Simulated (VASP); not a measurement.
Input of a VASP 6.6.1 run:

The input INCAR:

```
SYSTEM = Co
PREC = Accurate
ENCUT = 520
EDIFF = 1E-6
ISMEAR = -1
SIGMA = 0.1
LREAL = .FALSE.
LASPH = .TRUE.
NELM = 100
ALGO = Normal
ISIF = 2
LWAVE = .FALSE.
LCHARG = .TRUE.
GGA = RE
LELF = .TRUE.
LVHAR = .TRUE.
NBANDS = 10
```

Contents of KPOINTS:

```
regular mesh
0
G
  15 15 15
  0 0 0
```

File POSCAR:

```
Co
1.0
    2.3596390473      0.0000000000      0.0000000000
    0.0000000000      2.3596390473      0.0000000000
    0.0000000000      0.0000000000      2.3596390473
Co
1
Direct
    0.0000000000      0.0000000000      0.0000000000
```

Potentials or basis: VASP PAW PBE potentials, release 64 (Co).

Launch:

```bash
$ cat potpaw_PBE.64/Co/POTCAR > POTCAR
$ mpirun -np 1 vasp_std > vasp.out
```

(1) Predict the pressure.

## Answers

(1) -11.1 GPa.

Caveat: the PAW data sets were made with another functional, which shifts forces and pressure a little; the run has no spin polarisation.

Timing: the revPBE single point behind this took 6 s on one MPI rank of Intel Xeon 6975P-C (Granite Rapids). The host was shared with other jobs.
